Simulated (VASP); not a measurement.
A run of VASP 6.6.1 is set up as follows.

The input INCAR:

```
  ALGO = Normal
  EDIFF = 1E-6
  ENCUT = 520
  GGA = PE
  GGA_COMPAT = False
  ISIF = 2
  ISMEAR = -1
  LASPH = True
  LCHARG = False
  LREAL = Auto
  LWAVE = False
  NBANDS = 88
  NELECT = 130.0
  NELM = 120
  PREC = Accurate
  SIGMA = 0.01
```

The input KPOINTS:

```
k-points
0
Gamma
  1 1 1
```

File POSCAR:

```
Al17N16
1.0
    6.2595139100      0.0000000600      0.0000000000
   -3.1297570100      5.4208980300      0.0000000000
    0.0000000000      0.0000000000     10.0348065900
Al N
17 16
Direct
    0.3621494756      0.1914236376      0.2840773917
    0.1642317091      0.3375421628      0.5051420347
    0.3430152626      0.1827556297      0.7316137552
    0.1745276470      0.3448680827      0.9807148502
    0.3307942713      0.6691506982      0.2522147631
    0.1660007526      0.8338975062      0.4860253747
    0.3330664734      0.6668502564      0.7413065655
    0.1560476201      0.8437066067      0.9270547248
    0.8294572598      0.1704479990      0.2502189413
    0.6751566883      0.3247412735      0.5112467035
    0.8337148844      0.1661764987      0.7520808590
    0.6624061651      0.3374485583      0.9903299194
    0.8085423170      0.6378139242      0.2840406502
    0.6623593644      0.8356672616      0.5051168299
    0.8171015983      0.6568627939      0.7315729009
    0.6550827171      0.8253775715      0.9807459204
    0.0398959185     -0.0398570175      0.1269009103
    0.3448654313      0.1822318678      0.4697697158
    0.1687790913      0.3125073521      0.1860056681
    0.3476716675      0.1937798639      0.9192439366
    0.1599069269      0.3379616386      0.6918038252
    0.3381516080      0.6617299345      0.4430116754
    0.1532574862      0.8467249853      0.2753537348
    0.3268704866      0.6730695947      0.9342201303
    0.1630080174      0.8368629001      0.7051478879
    0.8361826168      0.1637260442      0.4373028034
    0.6654713261      0.3344703198      0.1976444925
    0.8335418851      0.1663727066      0.9478191157
    0.6751788390      0.3246856171      0.6919831314
    0.8176764395      0.6550287843      0.4697435878
    0.6873868395      0.8311468100      0.1860116841
    0.8059905200      0.6521252213      0.9191828836
    0.6619353949      0.8400068696      0.6917706022
```

Potentials or basis: VASP PAW PBE potentials, release 64 (Al, N).

The run is started by

```bash
$ cat potpaw_PBE.64/Al/POTCAR potpaw_PBE.64/N/POTCAR > POTCAR
$ mpirun -np 1 vasp_gam > vasp.out
```

(1) Predict the largest force.

Results:

(1) 0.018 eV/Å.

Caveat: the k points lie up to 1.16 Å⁻¹ apart, too coarse for converged energies, forces and pressures; the cell carries a net charge on a neutralising background, which shifts energy and pressure.

Run time: the PBE single point behind this (33 atoms in its input) took 69 s (wall time) on one MPI rank of Intel Xeon (Emerald Rapids). The host was shared with other jobs.
